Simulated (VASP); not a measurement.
# TiB2 (P6/mmm) in VASP: single point with PBE

Aim: the single point of TiB2 with PBE.

Everything below comes from runs of VASP 6.6.1. Logs are shortened: lines on timing, memory, paths and dates and some standing lists are left out, and cuts for length are marked.

### Step 1. The cell of the first run

The structure is hexagonal, space group P6/mmm (No. 191). The conventional cell has a = 3.041 Å, b = 3.041 Å, c = 3.244 Å, α = 90.00°, β = 90.00°, γ = 120.00°. Within 3.3 Å of Ti (site symmetry 6/mmm) lie 12 B at 2.39 Å and 8 Ti at 3.04 to 3.24 Å. Within 2.4 Å of B (site symmetry -6m2) lie 3 B at 1.76 Å and 6 Ti at 2.39 Å.

### Step 2. Single point, PBE

Input file INCAR:

```
PREC = Accurate
ENCUT = 500
EDIFF = 1E-6
ISMEAR = -1
SIGMA = 0.5
LREAL = False
LASPH = True
NELM = 120
ALGO = Normal
ISIF = 2
LWAVE = False
LCHARG = False
GGA = PE
NBANDS = 69
GGA_COMPAT = False
```

Input file KPOINTS:

```
Automatic mesh
0
Gamma
  4 4 3
```

Input file POSCAR:

```
TiB2
1.0
    4.5609795034      2.6332828021      0.0000000000
   -4.5609795536      2.6332827150      0.0000000000
    0.0000000000      0.0000000000      6.4878200240
Ti B
6 12
Direct
    0.0000000000      0.0000000000      0.0000000000
    0.3333333333      0.6666666667      0.0000000000
    0.6666666667      0.3333333333      0.0000000000
    0.0000000000      0.0000000000      0.5000000000
    0.3333333333      0.6666666667      0.5000000000
    0.6666666667      0.3333333333      0.5000000000
    0.0000000000      0.6666666667      0.2500000000
    0.3333333333      0.3333333334      0.2500000000
    0.6666666667      0.0000000000      0.2500000000
    0.0000000000      0.3333333333      0.2500000000
    0.3333333333      0.0000000000      0.2500000000
    0.6666666667      0.6666666666      0.2500000000
    0.0000000000      0.6666666667      0.7500000000
    0.3333333333      0.3333333334      0.7500000000
    0.6666666667      0.0000000000      0.7500000000
    0.0000000000      0.3333333333      0.7500000000
    0.3333333333      0.0000000000      0.7500000000
    0.6666666667      0.6666666666      0.7500000000
```

Potentials or basis: VASP PAW PBE potentials, release 64 (Ti_sv, B).

Command:

```sh
> cat potpaw_PBE.64/Ti_sv/POTCAR potpaw_PBE.64/B/POTCAR > POTCAR
> mpirun -np 1 vasp_std > vasp.out
```

OUTCAR:

```text
PREC = Accurate
   ENCUT = 500
   EDIFF = 1E-6
   ISMEAR = -1
   LREAL = False
   LASPH = True
   NELM = 120
   ISIF = 2
   GGA = PE

 ion  position               nearest neighbor table
   1  0.000  0.000  0.000-   7 2.39  10 2.39  13 2.39  16 2.39   9 2.39  15 2.39  11 2.39  17 2.39
                            12 2.39   8 2.39  14 2.39  18 2.39
   2  0.333  0.667  0.000-  11 2.39  17 2.39  14 2.39   8 2.39   7 2.39  13 2.39   9 2.39  15 2.39
                            16 2.39  10 2.39  12 2.39  18 2.39
   3  0.667  0.333  0.000-   9 2.39  15 2.39  12 2.39  18 2.39  16 2.39  10 2.39  11 2.39   7 2.39
                            17 2.39  13 2.39   8 2.39  14 2.39
   4  0.000  0.000  0.500-   7 2.39  10 2.39  13 2.39  16 2.39   9 2.39  15 2.39  11 2.39  17 2.39
                            12 2.39   8 2.39  14 2.39  18 2.39
   5  0.333  0.667  0.500-  11 2.39  17 2.39  14 2.39   8 2.39   7 2.39  13 2.39   9 2.39  15 2.39
                            16 2.39  10 2.39  12 2.39  18 2.39
   6  0.667  0.333  0.500-   9 2.39  15 2.39  12 2.39  18 2.39  16 2.39  10 2.39  11 2.39   7 2.39
                            17 2.39  13 2.39   8 2.39  14 2.39
   7  0.000  0.667  0.250-  12 1.76  11 1.76  10 1.76   4 2.39   1 2.39   5 2.39   2 2.39   6 2.39
                             3 2.39
   8  0.333  0.333  0.250-  10 1.76  12 1.76  11 1.76   5 2.39   2 2.39   1 2.39   4 2.39   6 2.39
                             3 2.39
   9  0.667  0.000  0.250-  10 1.76  12 1.76  11 1.76   6 2.39   3 2.39   1 2.39   4 2.39   2 2.39
                             5 2.39
  10  0.000  0.333  0.250-   8 1.76   9 1.76   7 1.76   4 2.39   1 2.39   6 2.39   3 2.39   2 2.39
                             5 2.39
  11  0.333  0.000  0.250-   7 1.76   8 1.76   9 1.76   5 2.39   2 2.39   1 2.39   4 2.39   6 2.39
                             3 2.39
  12  0.667  0.667  0.250-   7 1.76   8 1.76   9 1.76   6 2.39   3 2.39   1 2.39   4 2.39   2 2.39
                             5 2.39
  13  0.000  0.667  0.750-  18 1.76  17 1.76  16 1.76   4 2.39   1 2.39   5 2.39   2 2.39   6 2.39
                             3 2.39
  14  0.333  0.333  0.750-  16 1.76  18 1.76  17 1.76   5 2.39   2 2.39   1 2.39   4 2.39   6 2.39
                             3 2.39
  15  0.667  0.000  0.750-  16 1.76  18 1.76  17 1.76   6 2.39   3 2.39   1 2.39   4 2.39   2 2.39
                             5 2.39
  16  0.000  0.333  0.750-  14 1.76  15 1.76  13 1.76   4 2.39   1 2.39   6 2.39   3 2.39   2 2.39
                             5 2.39
  17  0.333  0.000  0.750-  13 1.76  14 1.76  15 1.76   5 2.39   2 2.39   1 2.39   4 2.39   6 2.39
                             3 2.39
  18  0.667  0.667  0.750-  13 1.76  14 1.76  15 1.76   6 2.39   3 2.39   1 2.39   4 2.39   2 2.39
                             5 2.39

  LATTYP: Found a hexagonal cell.
 ALAT       =     5.2665655171
 C/A-ratio  =     1.2318882207

  Lattice vectors:

 A1 = (   4.5609795034,   2.6332828021,   0.0000000000)
 A2 = (  -4.5609795536,   2.6332827150,   0.0000000000)
 A3 = (   0.0000000000,   0.0000000000,   6.4878200240)

Analysis of symmetry for initial positions (statically):
=====================================================================
 Subroutine PRICEL returns following result:

  LATTYP: Found a hexagonal cell.
 ALAT       =     3.0406530187
 C/A-ratio  =     1.0668464938

  Lattice vectors:

 A1 = (  -1.5203264838,  -2.6332827731,   0.0000000000)
 A2 = (   3.0406530187,   0.0000000290,   0.0000000000)
 A3 = (   0.0000000000,   0.0000000000,   3.2439100120)

   6 primitive cells build up your supercell.

 Routine SETGRP: Setting up the symmetry group for a
 hexagonal supercell.

 Subroutine GETGRP returns: Found 24 space group operations
 (whereof 24 operations were pure point group operations)
 out of a pool of 24 trial point group operations.

The static configuration has the point symmetry D_6h.

Analysis of symmetry for dynamics (positions and initial velocities):
=====================================================================
 Subroutine PRICEL returns following result:

  LATTYP: Found a hexagonal cell.
 ALAT       =     3.0406530187
 C/A-ratio  =     1.0668464938

  Lattice vectors:

 A1 = (  -1.5203264838,  -2.6332827731,   0.0000000000)
 A2 = (   3.0406530187,   0.0000000290,   0.0000000000)
 A3 = (   0.0000000000,   0.0000000000,   3.2439100120)

   6 primitive cells build up your supercell.

 Routine SETGRP: Setting up the symmetry group for a
 hexagonal supercell.

 Subroutine GETGRP returns: Found 24 space group operations
 (whereof 24 operations were pure point group operations)
 out of a pool of 24 trial point group operations.

The dynamic configuration has the point symmetry D_6h.

 Subroutine INISYM returns: Found 24 space group operations
 (whereof 24 operations are pure point group operations),
 and found     6 'primitive' translations

----------------------------------------------------------------------------------------

                                     Primitive cell

  volume of cell :      25.9737

  direct lattice vectors                    reciprocal lattice vectors
    -1.520326484 -2.633282773  0.000000000     0.000000004 -0.379754129  0.000000000
     3.040653019  0.000000029  0.000000000     0.328876725 -0.189877061  0.000000000
     0.000000000  0.000000000  3.243910012     0.000000000  0.000000000  0.308269957

  length of vectors
     3.040653019  3.040653019  3.243910012     0.379754129  0.379754129  0.308269957

  position of ions in fractional coordinates (direct lattice)
     0.000000000  0.000000000  0.000000000
     0.333333333  0.666666667  0.500000000
     0.666666667  0.333333333  0.500000000

  ion indices of the primitive-cell ions
   primitive index   ion index
                 1           1
                 2           7
                 3          10

----------------------------------------------------------------------------------------

 KPOINTS: Automatic mesh

Automatic generation of k-mesh.
 Grid dimensions read from file:
 generate k-points for:    4    4    3

 Generating k-lattice:

  Cartesian coordinates                     Fractional coordinates (reciprocal lattice)
     0.027406393  0.047469266  0.000000000     0.250000000 -0.000000000  0.000000000
    -0.027406394  0.047469266  0.000000000    -0.000000000  0.250000000  0.000000000
     0.000000000  0.000000000  0.051378326     0.000000000  0.000000000  0.333333333

  Length of vectors
     0.054812787  0.054812787  0.051378326

  Shift w.r.t. Gamma in fractional coordinates (k-lattice)
     0.000000000  0.000000000  0.000000000

 Subroutine IBZKPT returns following result:
 ===========================================

 Found      8 irreducible k-points:

 Following reciprocal coordinates:
            Coordinates               Weight
  0.000000  0.000000  0.000000      1.000000
  0.250000  0.000000  0.000000      6.000000
  0.500000  0.000000  0.000000      3.000000
  0.250000  0.250000  0.000000      6.000000
  0.000000  0.000000  0.333333      2.000000
  0.250000  0.000000  0.333333     12.000000
  0.500000  0.000000  0.333333      6.000000
  0.250000  0.250000  0.333333     12.000000
   k-points           NKPTS =      8   k-points in BZ     NKDIM =      8   number of bands    NBANDS=     69
   number of dos      NEDOS =    301   number of ions     NIONS =     18
   total plane-waves  NPLWV =  76800
   dimension x,y,z NGX =    40 NGY =   40 NGZ =   48
   dimension x,y,z NGXF=    80 NGYF=   80 NGZF=   96
   ions per type =               6  12
   NGX,Y,Z   is equivalent  to a cutoff of  12.63, 12.63, 12.30 a.u.
   NGXF,Y,Z  is equivalent  to a cutoff of  25.25, 25.25, 24.60 a.u.
 SYSTEM =  unknown system
   PREC   = accura    normal or accurate (medium, high low for compatibility)
   ISTART =      0    job   : 0-new  1-cont  2-samecut
   ICHARG =      2    charge: 1-file 2-atom 10-const
   ISPIN  =      1    spin polarized calculation?
   LNONCOLLINEAR =      F non collinear calculations
   LSORBIT =      F    spin-orbit coupling
   LASPH  =      T    aspherical Exc in radial PAW
   ENCUT  =  500.0 eV  36.75 Ry    6.06 a.u.   9.60  9.60 11.83*2*pi/ulx,y,z
   NELM   =    120;   NELMIN=  2; NELMDL= -5     # of ELM steps
   EDIFF  = 0.1E-05   stopping-criterion for ELM
   LREAL  =      F    real-space projection
   EDIFFG = 0.1E-04   stopping-criterion for IOM
   NSW    =      0    number of steps for IOM
   IBRION =     -1    ionic relax: 0-MD 1-quasi-New 2-CG
   NFREE  =      0    steps in history (QN), initial steepest desc. (CG)
   ISIF   =      2    stress and relaxation
   ISYM   =      2    0-nonsym 1-usesym 2-fastsym
   POTIM  = 0.5000    time-step for ionic-motion
   TEBEG  =    0.0;   TEEND  =   0.0 temperature during run
   PSTRESS=    0.0 pullay stress
   NELECT =     108.0000    total number of electrons
   NUPDOWN=      -1.0000    fix difference up-down
   EMIN   =  10.00;   EMAX   =-10.00  energy-range for DOS
   EFERMI =   0.00;   METHOD = LEGACY
   ISMEAR =    -1;   SIGMA  =   0.50  broadening in eV -4-tet -1-fermi 0-gaus
   EFERMI_NEDOS =   21; number of points for ismear=-14 and -15
   IALGO  =     38    algorithm
   IMIX   =      4    mixing-type and parameters
     AMIX     =   0.40;   BMIX     =  1.00
     AMIX_MAG =   1.60;   BMIX_MAG =  1.00
  volume/ion in A,a.u.               =       8.66        58.43
  Fermi-wavevector in a.u.,A,eV,Ry     =   1.448732  2.737706 28.556226  2.098823
  Thomas-Fermi vector in A             =   2.566539
   LORBIT       =      0    0 simple, 1 ext, 2 COOP (PROOUT), +10 PAW based schemes
   GGA     = PE    functional components
   LHFCALC =     F    Hartree Fock is set to
   AEXX    =    0.0000 exact exchange contribution
   IVDW    =     0    specifies the selected vdW correction
   LEPSILON=     F    determine dielectric tensor
   LRPA    =     F    only Hartree local field effects (RPA)
 non-spin polarized calculation
  energy-cutoff  :      500.00
  volume of cell :      155.84
 maximum number of plane-waves:      4007
 NGX is ok and might be reduce to    40

 number of electron     108.0000014 magnetization

 Free energy of the ion-electron system (eV)
  ---------------------------------------------------
  ext. energy  EPLUGINS =         0.00000000
  ---------------------------------------------------
  free energy    TOTEN  =      -148.03570844 eV

  energy without entropy =     -144.28839815  energy(sigma->0) =     -146.16205329

 E-fermi :   9.7633     XC(G=0): -12.7034

 val. band max:        9.7432412165   @ k =   0.0000   0.0000   0.0000
 cond. band min:       9.7682470414   @ k =   0.2500   0.0000   0.3333
 fundamental gap:      0.0250058250
 Fermi energy:         9.7633260585

 k-point     1 :       0.0000    0.0000    0.0000
  band No.  band energies     occupation
      1     -47.0298      2.00000
      2     -47.0161      2.00000
      3     -46.9712      2.00000
      4     -46.9712      2.00000
      5     -46.9583      2.00000
      6     -46.9583      2.00000
[... 58 lines left out ...]
     65      11.8861      0.02825
     66      11.8861      0.02825

 k-point     2 :       0.2500    0.0000    0.0000
  band No.  band energies     occupation
      1     -47.0199      2.00000
      2     -47.0063      2.00000
      3     -46.9778      2.00000
      4     -46.9747      2.00000
      5     -46.9648      2.00000
      6     -46.9618      2.00000
[... 403 lines left out ...]
     65      12.4903      0.00852
     66      12.6222      0.00655

 k-point     8 :       0.2500    0.2500    0.3333
  band No.  band energies     occupation
      1     -47.0005      2.00000
      2     -46.9939      2.00000
      3     -46.9810      2.00000
      4     -46.9810      2.00000
      5     -46.9745      2.00000
      6     -46.9745      2.00000
[... 58 lines left out ...]
     65      12.3684      0.01086
     66      12.3684      0.01086
 [bands above 66 left out]

------------------------ aborting loop because EDIFF is reached ----------------------------------------

  FORCE on cell =-STRESS in cart. coord.  units (eV):
  Direction    XX          YY          ZZ          XY          YZ          ZX
  --------------------------------------------------------------------------------------
  -------------------------------------------------------------------------------------
  Total        0.1947385      0.1947385      0.2223536      0.0000000      0.0000000      0.0000000
  in kB        2.0020646      2.0020646      2.2859694      0.0000000      0.0000000      0.0000000
  external PRESSURE =       2.0966995 kB  Pullay stress =       0.0000000 kB

 VOLUME and BASIS-vectors are now :
 -----------------------------------------------------------------------------
  energy-cutoff  :      500.00
  volume of cell :      155.84
      direct lattice vectors                 reciprocal lattice vectors
     4.560979503  2.633282802  0.000000000     0.109625572  0.189877065  0.000000000
    -4.560979554  2.633282715  0.000000000    -0.109625576  0.189877063  0.000000000
     0.000000000  0.000000000  6.487820024     0.000000000  0.000000000  0.154134979

 POSITION                                       TOTAL-FORCE (eV/Angst)
 -----------------------------------------------------------------------------------
      0.00000      0.00000      0.00000        -0.000000     -0.000000     -0.000000
     -1.52033      2.63328      0.00000         0.000000     -0.000000     -0.000000
      1.52033      2.63328      0.00000        -0.000000     -0.000000     -0.000000
      0.00000      0.00000      3.24391        -0.000000     -0.000000     -0.000000
     -1.52033      2.63328      3.24391         0.000000     -0.000000     -0.000000
      1.52033      2.63328      3.24391         0.000000     -0.000000     -0.000000
[... 10 lines left out ...]
      1.52033      0.87776      4.86587        -0.000000      0.000000      0.000000
     -0.00000      3.51104      4.86587         0.000000     -0.000000     -0.000000
 -----------------------------------------------------------------------------------
    total drift:                                0.000000     -0.000000     -0.000000

  FREE ENERGIE OF THE ION-ELECTRON SYSTEM (eV)
  ---------------------------------------------------
  free  energy   TOTEN  =      -148.0357084414 eV

  energy  without entropy=     -144.2883981486  energy(sigma->0) =     -146.16205329
```

Run time: 3.7 min. Hardware: 1 thread of Intel Xeon (Emerald Rapids), shared host; peak memory 0.29 GiB.

What came out:

* Free energy: -148.0357 eV
* Pressure: 0.2 GPa
* Band gap on the k mesh: zero (bands 54 and 55 overlap by 0.43 eV)

Caveat: so wide a smearing shifts energies and pressures.

The gap in the log of VASP goes by the Fermi energy; the results here count the filled bands.